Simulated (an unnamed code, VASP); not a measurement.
# CaO in VASP and in the unnamed code

File POSCAR:

```
CaO
1.0
    0.0000000000      2.5712122682      2.5712122682
    2.5712122682      0.0000000000      2.5712122682
    2.5712122682      2.5712122682      0.0000000000
Ca O
1 1
Direct
    0.0000000000      0.0000000000      0.0000000000
    0.2500000000      0.2500000000      0.2500000000
```

File INCAR.step1:

```
SYSTEM = CaO
  PREC = Accurate
  ENCUT = 1480
  ISMEAR = 0
  SIGMA = 0.05
  LREAL = .FALSE.
  LASPH = .TRUE.
  NELM = 120
  NBANDS = 15
  GGA = PE
  ALGO = Normal
  EDIFF = 1E-5
  LWAVE = .TRUE.
  LCHARG = .FALSE.
  GGA_COMPAT = .FALSE.
```

Contents of INCAR.step2:

```
SYSTEM = CaO
  PREC = Accurate
  ENCUT = 1480
  EDIFF = 1E-6
  ISMEAR = 0
  SIGMA = 0.05
  LREAL = .FALSE.
  LASPH = .TRUE.
  NELM = 120
  ALGO = Normal
  ISIF = 2
  LWAVE = .FALSE.
  LCHARG = .TRUE.
  METAGGA = R2SCAN
  LMIXTAU = .TRUE.
  LELF = .TRUE.
  LVHAR = .TRUE.
  NBANDS = 15
  ISTART = 1
  GGA_COMPAT = .FALSE.
```

File KPOINTS:

```
regular mesh
0
G
  8 8 8
  0 0 0
```

Input for the unnamed code:

```yaml
crystal:
  lattice:
    - [0.0, 2.5712122682, 2.5712122682]
    - [2.5712122682, 0.0, 2.5712122682]
    - [2.5712122682, 2.5712122682, 0.0]
  atoms:
    - { symbol: Ca, position: [0.0, 0.0, 0.0] }
    - { symbol: O, position: [0.25, 0.25, 0.25] }
basis:
  ecutwfc: 500
  ecutrho_ratio: 4
kpoints:
  mp_grid: { grid: [8, 8, 8] }
hamiltonian:
  xc: r2scan
scf:
  occupations: { method: gaussian, width: 0.05 }
output:
  forces: true
  stress: true
  eigenvalues: true
```

Alike in both runs: task single point; functional r2SCAN; k mesh 8 × 8 × 8; occupations gaussian, width 0.05 eV; no spin polarisation.

|  | VASP | unnamed code |
| --- | --- | --- |
| version | VASP 6.6.1 | unnamed code |
| potentials or method | VASP PAW PBE potentials, release 64 (Ca_sv, O_h) | scalar-relativistic, plane waves, PAW |
| plane-wave cutoff (eV) | 1480 | 500 |
| valence electrons in the cell | 16 | 16 |

```csv
,VASP,unnamed code,unnamed code less VASP
gap on the k mesh at the Fermi level (eV),3.88,3.90,+0.026
least direct gap on the mesh (eV),4.58,4.60,+0.016
pressure (GPa),4.6,3.7,-0.94
```

VASP's potentials were made for PBE, not for r2SCAN. With one functional, cell and mesh, what is left measures potentials, basis and numerics.

Run times:

- unnamed code: 1.6 s of wall time on 2 threads of an Arm Neoverse V2, started by `dft run input.yaml --threads 2 --pin off --max-ram 2662MiB --backend cpu --events-out ev --progress --plain --runs-dir out`.

Each time is that of a single run on a host shared with other jobs, which can slow it. A time includes anything else that the run computed. The unnamed code was a development build. These times show the scale of the cost.
